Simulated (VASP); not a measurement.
# B (Pm-3m) in VASP: single point with PBE

Aim: the single point of B with PBE.

All numbers are computed with VASP 6.6.1; they aren't measurements. Logs are shortened: lines on timing, memory, paths and dates and some standing lists are left out, and cuts for length are marked.

## Step 1: The cell of the first run

It takes space group Pm-3m (No. 221, cubic). Conventional cell: a = 2.696 Å, b = 2.696 Å, c = 2.696 Å, α = 90.00°, β = 90.00°, γ = 90.00°. Within 2.5 Å of B (site symmetry 4/mmm) lie 8 B at 1.91 Å.

The cell was generated, and may not be a known phase.

## Step 2: Single point, PBE

INCAR

```
  PREC = Accurate
  ENCUT = 500
  EDIFF = 1E-6
  ISMEAR = 0
  SIGMA = 0.1
  LREAL = F
  LASPH = T
  NELM = 120
  ALGO = Normal
  ISIF = 2
  LWAVE = F
  LCHARG = F
  GGA = PE
  NBANDS = 12
  GGA_COMPAT = F
```

KPOINTS

```
Automatic mesh
0
Gamma
  18 18 18
```

POSCAR

```
B
1.0
    2.6961986148      0.0000000000      0.0000000000
    0.0000000000      2.6961986148      0.0000000000
    0.0000000000      0.0000000000      2.6961986148
B
3
Direct
    0.5000000000      0.0000000000      0.0000000000
    0.0000000000      0.5000000000      0.0000000000
    0.0000000000      0.0000000000      0.5000000000
```

Potentials or basis: VASP PAW PBE potentials, release 64 (B).

Started as:

```
$ cat potpaw_PBE.64/B/POTCAR > POTCAR
$ mpirun -np 1 vasp_std > vasp.out
```

OUTCAR:

```text
PREC = Accurate
   ENCUT = 500
   EDIFF = 1E-6
   ISMEAR = 0
   LREAL = F
   LASPH = T
   NELM = 120
   ISIF = 2
   GGA = PE

 ion  position               nearest neighbor table
   1  0.500  0.000  0.000-   2 1.91   3 1.91   3 1.91   2 1.91   2 1.91   3 1.91   3 1.91   2 1.91

   2  0.000  0.500  0.000-   1 1.91   3 1.91   3 1.91   1 1.91   3 1.91   3 1.91   1 1.91   1 1.91

   3  0.000  0.000  0.500-   1 1.91   2 1.91   1 1.91   2 1.91   2 1.91   2 1.91   1 1.91   1 1.91

  LATTYP: Found a simple cubic cell.
 ALAT       =     2.6961986148

  Lattice vectors:

 A1 = (   2.6961986148,   0.0000000000,   0.0000000000)
 A2 = (   0.0000000000,   2.6961986148,   0.0000000000)
 A3 = (   0.0000000000,   0.0000000000,   2.6961986148)

Analysis of symmetry for initial positions (statically):
=====================================================================
 Subroutine PRICEL returns:
 Original cell was already a primitive cell.

 Routine SETGRP: Setting up the symmetry group for a
 simple cubic supercell.

 Subroutine GETGRP returns: Found 48 space group operations
 (whereof 48 operations were pure point group operations)
 out of a pool of 48 trial point group operations.

The static configuration has the point symmetry O_h .

Analysis of symmetry for dynamics (positions and initial velocities):
=====================================================================
 Subroutine PRICEL returns:
 Original cell was already a primitive cell.

 Routine SETGRP: Setting up the symmetry group for a
 simple cubic supercell.

 Subroutine GETGRP returns: Found 48 space group operations
 (whereof 48 operations were pure point group operations)
 out of a pool of 48 trial point group operations.

The dynamic configuration has the point symmetry O_h .

 Subroutine INISYM returns: Found 48 space group operations
 (whereof 48 operations are pure point group operations),
 and found     1 'primitive' translations

----------------------------------------------------------------------------------------

                                     Primitive cell

  volume of cell :      19.6000

  direct lattice vectors                    reciprocal lattice vectors
     2.696198615  0.000000000  0.000000000     0.370892558  0.000000000  0.000000000
     0.000000000  2.696198615  0.000000000     0.000000000  0.370892558  0.000000000
     0.000000000  0.000000000  2.696198615     0.000000000  0.000000000  0.370892558

  length of vectors
     2.696198615  2.696198615  2.696198615     0.370892558  0.370892558  0.370892558

  position of ions in fractional coordinates (direct lattice)
     0.500000000  0.000000000  0.000000000
     0.000000000  0.500000000  0.000000000
     0.000000000  0.000000000  0.500000000

  ion indices of the primitive-cell ions
   primitive index   ion index
                 1           1
                 2           2
                 3           3

----------------------------------------------------------------------------------------

 KPOINTS: Automatic mesh

Automatic generation of k-mesh.
 Grid dimensions read from file:
 generate k-points for:   18   18   18

 Generating k-lattice:

  Cartesian coordinates                     Fractional coordinates (reciprocal lattice)
     0.020605142  0.000000000  0.000000000     0.055555556  0.000000000  0.000000000
     0.000000000  0.020605142  0.000000000     0.000000000  0.055555556  0.000000000
     0.000000000  0.000000000  0.020605142     0.000000000  0.000000000  0.055555556

  Length of vectors
     0.020605142  0.020605142  0.020605142

  Shift w.r.t. Gamma in fractional coordinates (k-lattice)
     0.000000000  0.000000000  0.000000000

 Subroutine IBZKPT returns following result:
 ===========================================

 Found    220 irreducible k-points:

 Following reciprocal coordinates:
            Coordinates               Weight
  0.000000  0.000000  0.000000      1.000000
  0.055556  0.000000  0.000000      6.000000
  0.111111  0.000000  0.000000      6.000000
  0.166667  0.000000  0.000000      6.000000
  0.222222  0.000000  0.000000      6.000000
  0.277778  0.000000  0.000000      6.000000
[... 16 lines left out ...]
  0.277778  0.111111  0.000000     24.000000
  0.333333  0.111111  0.000000     24.000000
 [... further k-points ...]
   k-points           NKPTS =    220   k-points in BZ     NKDIM =    220   number of bands    NBANDS=     12
   number of dos      NEDOS =    301   number of ions     NIONS =      3
   total plane-waves  NPLWV =   8000
   dimension x,y,z NGX =    20 NGY =   20 NGZ =   20
   dimension x,y,z NGXF=    40 NGYF=   40 NGZF=   40
   ions per type =               3
   NGX,Y,Z   is equivalent  to a cutoff of  12.33, 12.33, 12.33 a.u.
   NGXF,Y,Z  is equivalent  to a cutoff of  24.66, 24.66, 24.66 a.u.
 SYSTEM =  unknown system
   PREC   = accura    normal or accurate (medium, high low for compatibility)
   ISTART =      0    job   : 0-new  1-cont  2-samecut
   ICHARG =      2    charge: 1-file 2-atom 10-const
   ISPIN  =      1    spin polarized calculation?
   LNONCOLLINEAR =      F non collinear calculations
   LSORBIT =      F    spin-orbit coupling
   LASPH  =      T    aspherical Exc in radial PAW
   ENCUT  =  500.0 eV  36.75 Ry    6.06 a.u.   4.92  4.92  4.92*2*pi/ulx,y,z
   NELM   =    120;   NELMIN=  2; NELMDL= -5     # of ELM steps
   EDIFF  = 0.1E-05   stopping-criterion for ELM
   LREAL  =      F    real-space projection
   EDIFFG = 0.1E-04   stopping-criterion for IOM
   NSW    =      0    number of steps for IOM
   IBRION =     -1    ionic relax: 0-MD 1-quasi-New 2-CG
   NFREE  =      0    steps in history (QN), initial steepest desc. (CG)
   ISIF   =      2    stress and relaxation
   ISYM   =      2    0-nonsym 1-usesym 2-fastsym
   POTIM  = 0.5000    time-step for ionic-motion
   TEBEG  =    0.0;   TEEND  =   0.0 temperature during run
   PSTRESS=    0.0 pullay stress
   NELECT =       9.0000    total number of electrons
   NUPDOWN=      -1.0000    fix difference up-down
   EMIN   =  10.00;   EMAX   =-10.00  energy-range for DOS
   EFERMI =   0.00;   METHOD = LEGACY
   ISMEAR =     0;   SIGMA  =   0.10  broadening in eV -4-tet -1-fermi 0-gaus
   EFERMI_NEDOS =   21; number of points for ismear=-14 and -15
   IALGO  =     38    algorithm
   IMIX   =      4    mixing-type and parameters
     AMIX     =   0.40;   BMIX     =  1.00
     AMIX_MAG =   1.60;   BMIX_MAG =  1.00
  volume/ion in A,a.u.               =       6.53        44.09
  Fermi-wavevector in a.u.,A,eV,Ry     =   1.263001  2.386726 21.703635  1.595172
  Thomas-Fermi vector in A             =   2.396381
   LORBIT       =      0    0 simple, 1 ext, 2 COOP (PROOUT), +10 PAW based schemes
   GGA     = PE    functional components
   LHFCALC =     F    Hartree Fock is set to
   AEXX    =    0.0000 exact exchange contribution
   IVDW    =     0    specifies the selected vdW correction
   LEPSILON=     F    determine dielectric tensor
   LRPA    =     F    only Hartree local field effects (RPA)
 non-spin polarized calculation
 Gauss-broadening in eV      SIGMA  =   0.10
  energy-cutoff  :      500.00
  volume of cell :       19.60
 maximum number of plane-waves:       512
 NGX is ok and might be reduce to    20

 number of electron       9.0000000 magnetization

 Free energy of the ion-electron system (eV)
  ---------------------------------------------------
  ext. energy  EPLUGINS =         0.00000000
  ---------------------------------------------------
  free energy    TOTEN  =       -17.77370501 eV

  energy without entropy =      -17.77016280  energy(sigma->0) =      -17.77193391

 E-fermi :   7.8353     XC(G=0): -12.3594

 val. band max:        7.8305180115   @ k =   0.4444   0.3889   0.1667
 cond. band min:       7.8477681007   @ k =   0.2778   0.2778   0.0000
 fundamental gap:      0.0172500891
 Fermi energy:         7.8352853623

 k-point     1 :       0.0000    0.0000    0.0000
  band No.  band energies     occupation
      1      -9.0438      2.00000
      2       4.1825      2.00000
      3       4.1825      2.00000
      4       4.1825      2.00000
      5      12.0821      0.00000
      6      12.0821      0.00000
      7      14.4182      0.00000
      8      17.8178      0.00000
      9      17.8178      0.00000
     10      17.8178      0.00000
     11      22.9182      0.00000
     12      22.9182      0.00000

 k-point     2 :       0.0556    0.0000    0.0000
  band No.  band energies     occupation
      1      -8.9947      2.00000
      2       3.8408      2.00000
      3       4.2362      2.00000
      4       4.2362      2.00000
      5      12.0755      0.00000
      6      12.3132      0.00000
      7      14.6515      0.00000
      8      17.6719      0.00000
      9      17.6719      0.00000
     10      17.7971      0.00000
     11      22.6887      0.00000
     12      22.6888      0.00000

 k-point     3 :       0.1111    0.0000    0.0000
  band No.  band energies     occupation
      1      -8.8477      2.00000
      2       2.9748      2.00000
      3       4.3962      2.00000
      4       4.3962      2.00000
      5      12.0564      0.00000
      6      12.7472      0.00000
      7      15.4476      0.00000
      8      17.2155      0.00000
      9      17.2155      0.00000
     10      17.7382      0.00000
     11      22.2239      0.00000
     12      22.2239      0.00000
[... 286 lines left out ...]
 k-point    23 :       0.2778    0.1111    0.0000
  band No.  band energies     occupation
      1      -7.6378      2.00000
      2      -0.3710      2.00000
      3       4.2279      2.00000
      4       5.6858      2.00000
      5      11.0536      0.00000
      6      14.4088      0.00000
      7      14.5124      0.00000
      8      14.8058      0.00000
      9      18.0240      0.00000
     10      20.3975      0.00000
     11      20.6811      0.00000
     12      21.0671      0.00000

 k-point    24 :       0.3333    0.1111    0.0000
  band No.  band energies     occupation
      1      -7.1204      2.00000
      2      -1.5115      2.00000
      3       4.7276      2.00000
      4       6.1996      2.00000
      5      10.3484      0.00000
      6      13.3642      0.00000
      7      14.4193      0.00000
      8      14.8058      0.00000
      9      17.9020      0.00000
     10      20.4361      0.00000
     11      21.0152      0.00000
     12      22.0910      0.00000

 [... further k-points ...]

------------------------ aborting loop because EDIFF is reached ----------------------------------------

  FORCE on cell =-STRESS in cart. coord.  units (eV):
  Direction    XX          YY          ZZ          XY          YZ          ZX
  --------------------------------------------------------------------------------------
  -------------------------------------------------------------------------------------
  Total        0.0053705      0.0053705      0.0053705     -0.0000000     -0.0000000      0.0000000
  in kB        0.4390059      0.4390059      0.4390059     -0.0000000     -0.0000000      0.0000000
  external PRESSURE =       0.4390059 kB  Pullay stress =       0.0000000 kB

 VOLUME and BASIS-vectors are now :
 -----------------------------------------------------------------------------
  energy-cutoff  :      500.00
  volume of cell :       19.60
      direct lattice vectors                 reciprocal lattice vectors
     2.696198615  0.000000000  0.000000000     0.370892558  0.000000000  0.000000000
     0.000000000  2.696198615  0.000000000     0.000000000  0.370892558  0.000000000
     0.000000000  0.000000000  2.696198615     0.000000000  0.000000000  0.370892558

 POSITION                                       TOTAL-FORCE (eV/Angst)
 -----------------------------------------------------------------------------------
      1.34810      0.00000      0.00000         0.000000      0.000000      0.000000
      0.00000      1.34810      0.00000         0.000000      0.000000      0.000000
      0.00000      0.00000      1.34810         0.000000      0.000000      0.000000
 -----------------------------------------------------------------------------------
    total drift:                                0.000000      0.000000     -0.000000

  FREE ENERGIE OF THE ION-ELECTRON SYSTEM (eV)
  ---------------------------------------------------
  free  energy   TOTEN  =       -17.7737050091 eV

  energy  without entropy=      -17.7701628024  energy(sigma->0) =      -17.77193391
```

It took 23 s on 1 thread of Intel Xeon 8481C, shared host; peak memory 0.15 GiB.

Results:

```
Free energy            : -17.7737 eV
Pressure               : 0.0 GPa
Band gap on the k mesh : zero (an odd number of electrons rules out a gap without spin polarisation)
```

Caveat: an odd number of electrons without spin polarisation forces a metal; a magnetic or distorted state may lie lower.
